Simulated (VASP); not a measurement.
# SbAs in VASP: single point with r2SCAN

Aim: the single point of SbAs with r2SCAN.

Program: VASP 6.6.1. These are calculated values, not measurements. Logs are shortened: lines on timing, memory, paths and dates and some standing lists are left out, and cuts for length are marked.

### Step 1. The cell of the first run

The cell holds a slab with vacuum, 2 atoms: a = 3.838 Å, b = 3.838 Å, c = 26.623 Å, α = 90.00°, β = 90.00°, γ = 120.00°.

### Step 2. Single point, r2SCAN

POSCAR reads:

```
SbAs
1.0
    3.8384354829      0.0000000000      0.0000000000
   -1.9192177414      3.3241826390      0.0000000000
    0.0000000000      0.0000000000     26.6225873840
As Sb
1 1
Direct
    0.3333333333      0.6666666667      0.3178561302
    0.6666666667      0.3333333333      0.3737105243
```

INCAR.step1 reads:

```
SYSTEM = SbAs
PREC     = Accurate       ! precision mode
ENCUT    = 440            ! plane-wave cutoff, eV
ISMEAR   = 0              ! smearing method
SIGMA    = 0.01           ! smearing width, eV
LREAL    = .FALSE.        ! projectors in reciprocal space
LASPH    = .TRUE.         ! aspherical terms in the spheres
NELM     = 120            ! most SCF steps
LDIPOL   = .TRUE.       
IDIPOL   = 3            
DIPOL    = 0.5 0.5 0.346
NBANDS   = 12             ! bands
GGA      = PE             ! functional
ALGO     = Normal         ! electronic algorithm
EDIFF    = 1E-5           ! SCF threshold, eV
LWAVE    = .TRUE.         ! write WAVECAR
LCHARG   = .FALSE.        ! write CHGCAR
GGA_COMPAT= .FALSE.      
NELMDL   = -8
```

INCAR.step2 reads:

```
SYSTEM = SbAs
PREC     = Accurate       ! precision mode
ENCUT    = 440            ! plane-wave cutoff, eV
EDIFF    = 1E-6           ! SCF threshold, eV
ISMEAR   = 0              ! smearing method
SIGMA    = 0.01           ! smearing width, eV
LREAL    = .FALSE.        ! projectors in reciprocal space
LASPH    = .TRUE.         ! aspherical terms in the spheres
NELM     = 120            ! most SCF steps
ALGO     = Normal         ! electronic algorithm
ISIF     = 2              ! what is computed and relaxed
LWAVE    = .FALSE.        ! write WAVECAR
LCHARG   = .TRUE.         ! write CHGCAR
LDIPOL   = .TRUE.       
IDIPOL   = 3            
DIPOL    = 0.5 0.5 0.346
METAGGA  = R2SCAN         ! meta-GGA
LMIXTAU  = .TRUE.       
LELF     = .TRUE.         ! ELF
LVHAR    = .TRUE.       
LVACPOTAV= .TRUE.       
NBANDS   = 12             ! bands
ISTART   = 1            
GGA_COMPAT= .FALSE.
```

KPOINTS reads:

```
Automatic mesh
0
G
  6 6 1
  0 0 0
```

Potentials or basis: VASP PAW PBE potentials, release 64 (As, Sb).

Launch:

```bash
> cat potpaw_PBE.64/As/POTCAR potpaw_PBE.64/Sb/POTCAR > POTCAR
> cp INCAR.step1 INCAR
> mpirun -np 1 vasp_std > vasp.out
> cp INCAR.step2 INCAR
> mpirun -np 1 vasp_std > vasp.out
```

OUTCAR:

```text
SYSTEM = SbAs
   PREC = Accurate
   ENCUT = 440
   EDIFF = 1E-6
   ISMEAR = 0
   LREAL = .FALSE.
   LASPH = .TRUE.
   NELM = 120
   ISIF = 2
   METAGGA = R2SCAN
   ISTART = 1

 ion  position               nearest neighbor table
   1  0.333  0.667  0.318-   2 2.67   2 2.67   2 2.67
   2  0.667  0.333  0.374-   1 2.67   1 2.67   1 2.67

  LATTYP: Found a hexagonal cell.
 ALAT       =     3.8384354829
 C/A-ratio  =     6.9357912886

  Lattice vectors:

 A1 = (   3.8384354829,   0.0000000000,   0.0000000000)
 A2 = (  -1.9192177414,   3.3241826390,   0.0000000000)
 A3 = (   0.0000000000,   0.0000000000,  26.6225873840)

Analysis of symmetry for initial positions (statically):
=====================================================================
 Subroutine PRICEL returns:
 Original cell was already a primitive cell.

 Routine SETGRP: Setting up the symmetry group for a
 hexagonal supercell.

 Subroutine GETGRP returns: Found  6 space group operations
 (whereof  6 operations were pure point group operations)
 out of a pool of 24 trial point group operations.

The static configuration has the point symmetry C_3v.

Analysis of symmetry for dynamics (positions and initial velocities):
=====================================================================
 Subroutine PRICEL returns:
 Original cell was already a primitive cell.

 Routine SETGRP: Setting up the symmetry group for a
 hexagonal supercell.

 Subroutine GETGRP returns: Found  6 space group operations
 (whereof  6 operations were pure point group operations)
 out of a pool of 24 trial point group operations.

The dynamic configuration has the point symmetry C_3v.

 Subroutine INISYM returns: Found  6 space group operations
 (whereof  6 operations are pure point group operations),
 and found     1 'primitive' translations

----------------------------------------------------------------------------------------

                                     Primitive cell

  volume of cell :     339.6952

  direct lattice vectors                    reciprocal lattice vectors
     3.838435483  0.000000000  0.000000000     0.260522811  0.150412915  0.000000000
    -1.919217741  3.324182639  0.000000000     0.000000000  0.300825830  0.000000000
     0.000000000  0.000000000 26.622587384     0.000000000  0.000000000  0.037562089

  length of vectors
     3.838435483  3.838435483 26.622587384     0.300825830  0.300825830  0.037562089

  position of ions in fractional coordinates (direct lattice)
     0.333333333  0.666666667  0.317856130
     0.666666667  0.333333333  0.373710524

  ion indices of the primitive-cell ions
   primitive index   ion index
                 1           1
                 2           2

----------------------------------------------------------------------------------------

 KPOINTS: Automatic mesh

Automatic generation of k-mesh.
 Grid dimensions read from file:
 generate k-points for:    6    6    1

 Generating k-lattice:

  Cartesian coordinates                     Fractional coordinates (reciprocal lattice)
     0.043420468  0.025068819  0.000000000     0.166666667  0.000000000  0.000000000
     0.000000000  0.050137638  0.000000000     0.000000000  0.166666667  0.000000000
     0.000000000  0.000000000  0.037562089     0.000000000  0.000000000  1.000000000

  Length of vectors
     0.050137638  0.050137638  0.037562089

  Shift w.r.t. Gamma in fractional coordinates (k-lattice)
     0.000000000  0.000000000  0.000000000

 Subroutine IBZKPT returns following result:
 ===========================================

 Found      7 irreducible k-points:

 Following reciprocal coordinates:
            Coordinates               Weight
  0.000000  0.000000  0.000000      1.000000
  0.166667  0.000000  0.000000      6.000000
  0.333333  0.000000  0.000000      6.000000
  0.500000  0.000000  0.000000      3.000000
  0.166667  0.166667  0.000000      6.000000
  0.333333  0.166667  0.000000     12.000000
  0.333333  0.333333  0.000000      2.000000
   k-points           NKPTS =      7   k-points in BZ     NKDIM =      7   number of bands    NBANDS=     12
   number of dos      NEDOS =    301   number of ions     NIONS =      2
   total plane-waves  NPLWV = 150528
   dimension x,y,z NGX =    28 NGY =   28 NGZ =  192
   dimension x,y,z NGXF=    56 NGYF=   56 NGZF=  384
   ions per type =               1   1
   NGX,Y,Z   is equivalent  to a cutoff of  12.13, 12.13, 11.99 a.u.
   NGXF,Y,Z  is equivalent  to a cutoff of  24.25, 24.25, 23.98 a.u.
 SYSTEM =  SbAs
   PREC   = accura    normal or accurate (medium, high low for compatibility)
   ISTART =      1    job   : 0-new  1-cont  2-samecut
   ICHARG =      0    charge: 1-file 2-atom 10-const
   ISPIN  =      1    spin polarized calculation?
   LNONCOLLINEAR =      F non collinear calculations
   LSORBIT =      F    spin-orbit coupling
   LASPH  =      T    aspherical Exc in radial PAW
   ENCUT  =  440.0 eV  32.34 Ry    5.69 a.u.   6.57  6.57 45.53*2*pi/ulx,y,z
   NELM   =    120;   NELMIN=  2; NELMDL=  0     # of ELM steps
   EDIFF  = 0.1E-05   stopping-criterion for ELM
   LREAL  =      F    real-space projection
   EDIFFG = 0.1E-04   stopping-criterion for IOM
   NSW    =      0    number of steps for IOM
   IBRION =     -1    ionic relax: 0-MD 1-quasi-New 2-CG
   NFREE  =      0    steps in history (QN), initial steepest desc. (CG)
   ISIF   =      2    stress and relaxation
   ISYM   =      2    0-nonsym 1-usesym 2-fastsym
   POTIM  = 0.5000    time-step for ionic-motion
   TEBEG  =    0.0;   TEEND  =   0.0 temperature during run
   PSTRESS=    0.0 pullay stress
   NELECT =      10.0000    total number of electrons
   NUPDOWN=      -1.0000    fix difference up-down
   EMIN   =  10.00;   EMAX   =-10.00  energy-range for DOS
   EFERMI =   0.00;   METHOD = LEGACY
   ISMEAR =     0;   SIGMA  =   0.01  broadening in eV -4-tet -1-fermi 0-gaus
   EFERMI_NEDOS =   21; number of points for ismear=-14 and -15
   IALGO  =     38    algorithm
   IMIX   =      4    mixing-type and parameters
     AMIX     =   0.40;   BMIX     =  1.00
     AMIX_MAG =   1.60;   BMIX_MAG =  1.00
  volume/ion in A,a.u.               =     169.85      1146.19
  Fermi-wavevector in a.u.,A,eV,Ry     =   0.505489  0.955236  3.476549  0.255519
  Thomas-Fermi vector in A             =   1.516037
   LORBIT       =      0    0 simple, 1 ext, 2 COOP (PROOUT), +10 PAW based schemes
   METAGGA = R2SCAN    functional components
   LHFCALC =     F    Hartree Fock is set to
   AEXX    =    0.0000 exact exchange contribution
   IVDW    =     0    specifies the selected vdW correction
   LEPSILON=     F    determine dielectric tensor
   LRPA    =     F    only Hartree local field effects (RPA)
 non-spin polarized calculation
 Gauss-broadening in eV      SIGMA  =   0.01
  energy-cutoff  :      440.00
  volume of cell :      339.70
 maximum number of plane-waves:      7219
 NGX is ok and might be reduce to    28
   NGX = 13   NGY = 13   NGZ = 91

 number of electron       9.9999998 magnetization

 dipolmoment           0.000000      0.000000     -0.026089 electrons x Angstroem

 Free energy of the ion-electron system (eV)
  ---------------------------------------------------
  ext. energy  EPLUGINS =         0.00000000
  ---------------------------------------------------
  free energy    TOTEN  =       -40.28583233 eV

  energy without entropy =      -40.28583233  energy(sigma->0) =      -40.28583233

 E-fermi :  -3.7594     XC(G=0):  -1.9394

 val. band max:       -3.8483247240   @ k =   0.0000   0.0000   0.0000
 cond. band min:      -2.0144773483   @ k =   0.3333   0.0000   0.0000
 fundamental gap:      1.8338473757
 Fermi energy:        -3.7594326872

 k-point     1 :       0.0000    0.0000    0.0000
  band No.  band energies     occupation
      1     -16.7728      2.00000
      2     -10.5740      2.00000
      3      -4.2627      2.00000
      4      -3.8483      2.00000
      5      -3.8483      2.00000
      6      -1.6206      0.00000
      7      -0.2048      0.00000
      8      -0.2048      0.00000
      9       1.3669      0.00000
     10       1.7010      0.00000
     11       1.9845      0.00000
     12       2.2742      0.00000

 k-point     2 :       0.1667    0.0000    0.0000
  band No.  band energies     occupation
      1     -16.4314      2.00000
      2     -10.5664      2.00000
      3      -5.8436      2.00000
      4      -4.4560      2.00000
      5      -4.1494      2.00000
      6      -1.3674      0.00000
      7       0.3306      0.00000
      8       0.3561      0.00000
      9       1.7723      0.00000
     10       2.0804      0.00000
     11       2.3381      0.00000
     12       2.6530      0.00000

 k-point     3 :       0.3333    0.0000    0.0000
  band No.  band energies     occupation
      1     -15.4837      2.00000
      2     -11.2226      2.00000
      3      -7.1935      2.00000
      4      -5.2874      2.00000
      5      -4.4828      2.00000
      6      -2.0145      0.00000
      7       0.1312      0.00000
      8       0.7216      0.00000
      9       2.6954      0.00000
     10       3.0550      0.00000
     11       3.2211      0.00000
     12       3.7155      0.00000

 k-point     4 :       0.5000    0.0000    0.0000
  band No.  band energies     occupation
      1     -14.6261      2.00000
      2     -12.2400      2.00000
      3      -7.0146      2.00000
      4      -5.6108      2.00000
      5      -5.2247      2.00000
      6      -1.7328      0.00000
      7      -0.4969      0.00000
      8       0.7044      0.00000
      9       2.4892      0.00000
     10       4.5990      0.00000
     11       4.6368      0.00000
     12       4.9519      0.00000

 k-point     5 :       0.1667    0.1667    0.0000
  band No.  band energies     occupation
      1     -15.7789      2.00000
      2     -10.8821      2.00000
      3      -6.8043      2.00000
      4      -5.8965      2.00000
      5      -4.1646      2.00000
      6      -0.9437      0.00000
      7      -0.2362      0.00000
      8       0.8959      0.00000
      9       2.4362      0.00000
     10       2.8045      0.00000
     11       2.8885      0.00000
     12       3.3885      0.00000

 k-point     6 :       0.3333    0.1667    0.0000
  band No.  band energies     occupation
      1     -14.7043      2.00000
      2     -11.9831      2.00000
      3      -7.2111      2.00000
      4      -6.3625      2.00000
      5      -4.8962      2.00000
      6      -1.1504      0.00000
      7      -0.1490      0.00000
      8       0.5965      0.00000
      9       3.0904      0.00000
     10       3.9857      0.00000
     11       4.3158      0.00000
     12       4.6883      0.00000

 k-point     7 :       0.3333    0.3333    0.0000
  band No.  band energies     occupation
      1     -14.0689      2.00000
      2     -12.5304      2.00000
      3      -7.8826      2.00000
      4      -5.8510      2.00000
      5      -5.4623      2.00000
      6      -1.7382      0.00000
      7       0.4230      0.00000
      8       1.1514      0.00000
      9       4.2806      0.00000
     10       4.7887      0.00000
     11       5.1287      0.00000
     12       5.3244      0.00000

------------------------ aborting loop because EDIFF is reached ----------------------------------------

  FORCE on cell =-STRESS in cart. coord.  units (eV):
  Direction    XX          YY          ZZ          XY          YZ          ZX
  --------------------------------------------------------------------------------------
  -------------------------------------------------------------------------------------
  Total        0.0917925      0.0917925      0.0949663      0.0000000     -0.0000000      0.0000000
  in kB        0.4329405      0.4329405      0.4479098      0.0000000     -0.0000000      0.0000000
  external PRESSURE =       0.4379303 kB  Pullay stress =       0.0000000 kB

 VOLUME and BASIS-vectors are now :
 -----------------------------------------------------------------------------
  energy-cutoff  :      440.00
  volume of cell :      339.70
      direct lattice vectors                 reciprocal lattice vectors
     3.838435483  0.000000000  0.000000000     0.260522811  0.150412915  0.000000000
    -1.919217741  3.324182639  0.000000000     0.000000000  0.300825830  0.000000000
     0.000000000  0.000000000 26.622587384     0.000000000  0.000000000  0.037562089

 POSITION                                       TOTAL-FORCE (eV/Angst)
 -----------------------------------------------------------------------------------
     -0.00000      2.21612      8.46215        -0.000000      0.000000     -0.069547
      1.91922      1.10806      9.94914         0.000000      0.000000      0.069547
 -----------------------------------------------------------------------------------
    total drift:                                0.000000     -0.000000      0.000338

  FREE ENERGIE OF THE ION-ELECTRON SYSTEM (eV)
  ---------------------------------------------------
  free  energy   TOTEN  =       -40.2858323304 eV

  energy  without entropy=      -40.2858323304  energy(sigma->0) =      -40.28583233

 vacuum level on the upper side and lower side of the slab         1.461         1.831
```

Run time: 2.8 min. Hardware: 1 thread of Intel Xeon (Emerald Rapids), shared host; peak memory 0.41 GiB.

Results:

```
Free energy            : -40.2858 eV
Largest force          : 0.070 eV/Å
Band gap on the k mesh : 1.83 eV (least direct gap 2.23 eV)
```

Forces on the atoms (eV/Å):
```
As   0.000  0.000 -0.070
Sb   0.000  0.000  0.070
```

Levels at points of the mesh, in eV from the valence-band top:
```
           k point  band 3  band 4  band 5  band 6  band 7  band 8
(0.00, 0.00, 0.00)   -0.41    0.00    0.00    2.23    3.64    3.64
(0.50, 0.00, 0.00)   -3.17   -1.76   -1.38    2.12    3.35    4.55
```

Caveat: the PAW data sets were made with another functional, which shifts forces and pressure a little; spin-orbit coupling is left out, which moves the levels of the heavy elements.
